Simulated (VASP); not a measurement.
# BTe2AsW (an interface model) in VASP: single point with PBEsol+D3(BJ)

Aim: the single point of BTe2AsW (an interface model) with PBEsol+D3(BJ).

Everything below comes from runs of VASP 6.6.1. Logs are shortened: lines on timing, memory, paths and dates and some standing lists are left out, and cuts for length are marked.

### 1 The cell of the first run

The cell holds layers of an interface, 5 atoms: a = 3.450 Å, b = 3.450 Å, c = 21.840 Å, α = 90.00°, β = 90.00°, γ = 120.00°.

### 2 Single point, PBEsol+D3(BJ)

INCAR

```
SYSTEM = BTe2AsW
  PREC = Accurate
  ENCUT = 420
  EDIFF = 1E-6
  ISMEAR = 0
  SIGMA = 0.04
  LREAL = .FALSE.
  LASPH = .TRUE.
  NELM = 120
  ALGO = Normal
  ISIF = 2
  LWAVE = .FALSE.
  LCHARG = .TRUE.
  LDIPOL = .TRUE.
  IDIPOL = 3
  DIPOL = 0.5 0.5 0.519
  GGA = PS
  IVDW = 12
  LELF = .TRUE.
  LVHAR = .TRUE.
  LVACPOTAV = .TRUE.
  NBANDS = 25
  GGA_COMPAT = .FALSE.
  NELMDL = -8
```

KPOINTS

```
regular mesh
0
G
  12 12 1
  0 0 0
```

POSCAR

```
BTe2AsW
1.0
    3.4500128962      0.0000000000      0.0000000000
   -1.7250064481      2.9877988115      0.0000000000
    0.0000000000      0.0000000000     21.8400000000
Te W B As
2 1 1 1
Direct
    0.6666666667      0.3333333333      0.3418005428
    0.6666666667      0.3333333333      0.5087784504
    0.3333333333      0.6666666667      0.4252772741
    0.3333333333      0.6666666667      0.6601496101
    0.0000000000      0.0000000000      0.6574007159
```

Potentials or basis: VASP PAW PBE potentials, release 64 (Te, W_sv, B, As).

Started as:

```console
$ cat potpaw_PBE.64/Te/POTCAR potpaw_PBE.64/W_sv/POTCAR potpaw_PBE.64/B/POTCAR potpaw_PBE.64/As/POTCAR > POTCAR
$ mpirun -np 1 vasp_std > vasp.out
```

OUTCAR:

```text
SYSTEM = BTe2AsW
   PREC = Accurate
   ENCUT = 420
   EDIFF = 1E-6
   ISMEAR = 0
   LREAL = .FALSE.
   LASPH = .TRUE.
   NELM = 120
   ISIF = 2
   GGA = PS
   IVDW = 12
   NELMDL = -8
 IVDW          = 12

 ion  position               nearest neighbor table
   1  0.667  0.333  0.342-   3 2.70   3 2.70   3 2.70   2 3.65
   2  0.667  0.333  0.509-   3 2.70   3 2.70   3 2.70   1 3.65
   3  0.333  0.667  0.425-   1 2.70   1 2.70   1 2.70   2 2.70   2 2.70   2 2.70
   4  0.333  0.667  0.660-   5 1.99   5 1.99   5 1.99
   5  0.000  0.000  0.657-   4 1.99   4 1.99   4 1.99

  LATTYP: Found a hexagonal cell.
 ALAT       =     3.4500128962
 C/A-ratio  =     6.3304111193

  Lattice vectors:

 A1 = (   3.4500128962,   0.0000000000,   0.0000000000)
 A2 = (  -1.7250064481,   2.9877988115,   0.0000000000)
 A3 = (   0.0000000000,   0.0000000000,  21.8400000000)

Analysis of symmetry for initial positions (statically):
=====================================================================
 Subroutine PRICEL returns:
 Original cell was already a primitive cell.

 Routine SETGRP: Setting up the symmetry group for a
 hexagonal supercell.

 Subroutine GETGRP returns: Found  6 space group operations
 (whereof  6 operations were pure point group operations)
 out of a pool of 24 trial point group operations.

The static configuration has the point symmetry C_3v.

Analysis of symmetry for dynamics (positions and initial velocities):
=====================================================================
 Subroutine PRICEL returns:
 Original cell was already a primitive cell.

 Routine SETGRP: Setting up the symmetry group for a
 hexagonal supercell.

 Subroutine GETGRP returns: Found  6 space group operations
 (whereof  6 operations were pure point group operations)
 out of a pool of 24 trial point group operations.

The dynamic configuration has the point symmetry C_3v.

 Subroutine INISYM returns: Found  6 space group operations
 (whereof  6 operations are pure point group operations),
 and found     1 'primitive' translations

----------------------------------------------------------------------------------------

                                     Primitive cell

  volume of cell :     225.1255

  direct lattice vectors                    reciprocal lattice vectors
[... 92 lines left out ...]
   NFREE  =      0    steps in history (QN), initial steepest desc. (CG)
   ISIF   =      2    stress and relaxation
   ISYM   =      2    0-nonsym 1-usesym 2-fastsym
   POTIM  = 0.5000    time-step for ionic-motion
   TEBEG  =    0.0;   TEEND  =   0.0 temperature during run
   PSTRESS=    0.0 pullay stress
   NELECT =      34.0000    total number of electrons
   NUPDOWN=      -1.0000    fix difference up-down
   EMIN   =  10.00;   EMAX   =-10.00  energy-range for DOS
   EFERMI =   0.00;   METHOD = LEGACY
   ISMEAR =     0;   SIGMA  =   0.04  broadening in eV -4-tet -1-fermi 0-gaus
   EFERMI_NEDOS =   21; number of points for ismear=-14 and -15
   IALGO  =     38    algorithm
   IMIX   =      4    mixing-type and parameters
     AMIX     =   0.40;   BMIX     =  1.00
     AMIX_MAG =   1.60;   BMIX_MAG =  1.00
  volume/ion in A,a.u.               =      45.03       303.84
  Fermi-wavevector in a.u.,A,eV,Ry     =   0.871819  1.647499 10.341354  0.760068
  Thomas-Fermi vector in A             =   1.990981
   LORBIT       =      0    0 simple, 1 ext, 2 COOP (PROOUT), +10 PAW based schemes
   GGA     = PS    functional components
   LHFCALC =     F    Hartree Fock is set to
   AEXX    =    0.0000 exact exchange contribution
   IVDW    =    12    specifies the selected vdW correction
   LEPSILON=     F    determine dielectric tensor
   LRPA    =     F    only Hartree local field effects (RPA)
 non-spin polarized calculation
 Gauss-broadening in eV      SIGMA  =   0.04
  energy-cutoff  :      420.00
  volume of cell :      225.13
 maximum number of plane-waves:      4425
 NGX is ok and might be reduce to    24
   NGX = 11   NGY = 11   NGZ = 73

 dipolmoment           0.000000      0.000000      0.001308 electrons x Angstroem

 number of electron      33.9999997 magnetization

 dipolmoment           0.000000      0.000000     -0.002095 electrons x Angstroem

 Free energy of the ion-electron system (eV)
  ---------------------------------------------------
  ext. energy  EPLUGINS =         0.00000000
  ---------------------------------------------------
  free energy    TOTEN  =       -32.26397385 eV

  energy without entropy =      -32.26389733  energy(sigma->0) =      -32.26393559

 E-fermi :   0.9458     XC(G=0):  -5.4300

 val. band max:        0.8878202840   @ k =   0.3333   0.3333   0.0000
 cond. band min:       1.0038406670   @ k =   0.3333   0.3333   0.0000
 fundamental gap:      0.1160203830
 Fermi energy:         0.9458304748

 k-point     1 :       0.0000    0.0000    0.0000
  band No.  band energies     occupation
      1     -73.0029      2.00000
      2     -37.2752      2.00000
      3     -37.1665      2.00000
      4     -37.1665      2.00000
      5     -13.2800      2.00000
      6     -12.5979      2.00000
[... 521 lines left out ...]
     24       5.9384      0.00000
     25       6.7535      0.00000

------------------------ aborting loop because EDIFF is reached ----------------------------------------

 Edisp (eV)   -1.62280

 E8    (eV) :    -1.1275

  FORCE on cell =-STRESS in cart. coord.  units (eV):
  Direction    XX          YY          ZZ          XY          YZ          ZX
  --------------------------------------------------------------------------------------
  -------------------------------------------------------------------------------------
  Total      -2.59049    -2.59049     0.10109     0.00000     0.00000     0.00000
  in kB     -18.43605   -18.43605     0.71946     0.00000     0.00000     0.00000
  external pressure =      -12.05 kB  Pullay stress =        0.00 kB

 VOLUME and BASIS-vectors are now :
 -----------------------------------------------------------------------------
  energy-cutoff  :      420.00
  volume of cell :      225.13
      direct lattice vectors                 reciprocal lattice vectors
     3.450012896  0.000000000  0.000000000     0.289853989  0.167347279  0.000000000
    -1.725006448  2.987798811  0.000000000     0.000000000  0.334694557  0.000000000
     0.000000000  0.000000000 21.840000000     0.000000000  0.000000000  0.045787546

 POSITION                                       TOTAL-FORCE (eV/Angst)
 -----------------------------------------------------------------------------------
      1.72501      0.99593      7.46492        -0.000000      0.000000     -0.039578
      1.72501      0.99593     11.11172        -0.000000      0.000000      0.038365
     -0.00000      1.99187      9.28806        -0.000000      0.000000      0.000721
     -0.00000      1.99187     14.41767         0.000000     -0.000000      0.004247
      0.00000      0.00000     14.35763        -0.000000      0.000000     -0.003755
 -----------------------------------------------------------------------------------
    total drift:                               -0.000000      0.000000      0.000135

  FREE ENERGIE OF THE ION-ELECTRON SYSTEM (eV)
  ---------------------------------------------------
  free  energy   TOTEN  =       -33.8867720220 eV

  energy  without entropy=      -33.8866955051  energy(sigma->0) =      -33.88673376

 vacuum level on the upper side and lower side of the slab         5.463         5.501
```

Wall time 1.8 min (1 thread of Intel Xeon 8481C, shared host); peak memory 0.34 GiB.

What came out:

* Free energy: -33.8868 eV
* Largest force: 0.040 eV/Å
* Band gap on the k mesh: 0.12 eV
* Dispersion energy per atom: -0.325 eV

Forces on the atoms (eV/Å):
```
Te   0.000  0.000 -0.040
Te   0.000  0.000  0.038
W    0.000  0.000  0.001
B    0.000  0.000  0.004
As   0.000  0.000 -0.004
```

Levels at points of the mesh, in eV from the valence-band top:
```
           k point  band 15  band 16  band 17  band 18  band 19  band 20
(0.00, 0.00, 0.00)    -0.88    -0.88    -0.72     2.51     3.25     3.25
(0.50, 0.00, 0.00)    -1.58    -1.19    -0.43     0.96     1.64     1.90
```

Caveat: the PAW data sets were made with another functional, which shifts forces and pressure a little; spin-orbit coupling is left out, which moves the levels of the heavy elements.
